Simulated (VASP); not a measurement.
Write the native input for VASP 6.6.1 that does the following.

```
Task                   : single point
Functional             : LDA
Potentials or basis    : VASP PAW LDA potentials, release 64 (C, H)
Cutoff                 : 520 eV
k mesh                 : 6 × 3 × 1
Occupations            : gaussian, width 0.1 eV
Spin                   : no spin polarisation
Dipole correction      : yes
Further INCAR settings : ALGO = Normal; EDIFF = 1e-06; NBANDS = 38
```

The structure of HC6 lies in POSCAR:

```
HC6
1.0
    4.8889075235      0.0000000000      0.0000000000
   -1.2222268809      8.7842777898      0.0000000000
    0.0000000000      0.0000000000     22.7472999250
C H
12 2
Direct
    0.0193593843      0.0774375370      0.1758450459
    0.5193593842      0.0774375370      0.1758450459
    0.2741992303      0.0967969212      0.2059521363
    0.7741992303      0.0967969212      0.2059521363
    0.2838789224      0.1355156897      0.2661663168
    0.7838789224      0.1355156897      0.2661663168
    0.0386178296      0.1544718076      0.2954947895
    0.5386178296      0.1544718076      0.2954947895
    0.0488209147      0.1952857701      0.3583563417
    0.5488209147      0.1952857701      0.3583563417
    0.3031079910      0.2124325380      0.3845423393
    0.8031079910      0.2124325380      0.3845423393
    0.0488209147      0.1530031838      0.4605953216
    0.0488209147      0.2375683564      0.4605953216
```

One way to write it, as run:

INCAR

```
SYSTEM = HC6
PREC = Accurate
ENCUT = 520
EDIFF = 1E-6
ISMEAR = 0
SIGMA = 0.1
LREAL = .FALSE.
LASPH = .TRUE.
NELM = 100
ALGO = Normal
ISIF = 2
LWAVE = .FALSE.
LCHARG = .TRUE.
LDIPOL = .TRUE.
IDIPOL = 3
DIPOL = 0.5 0.5 0.307
LELF = .TRUE.
LVHAR = .TRUE.
LVACPOTAV = .TRUE.
NBANDS = 38
```

KPOINTS

```
Automatic mesh
0
G
  6 3 1
  0 0 0
```

Potentials or basis: VASP PAW LDA potentials, release 64 (C, H).

Command:

```sh
$ cat potpaw_LDA.64/C/POTCAR potpaw_LDA.64/H/POTCAR > POTCAR
$ mpirun -np 1 vasp_std > vasp.out
```

It gave:

```yaml
Largest_force: 3.161 eV/Å
Band_gap_on_the_k_mesh: 0.06 eV
```

Wall time 9.6 min on 1 thread of Intel(R) Xeon(R) Platinum 8488C (Sapphire Rapids) (shared host), peak memory 0.78 GiB.
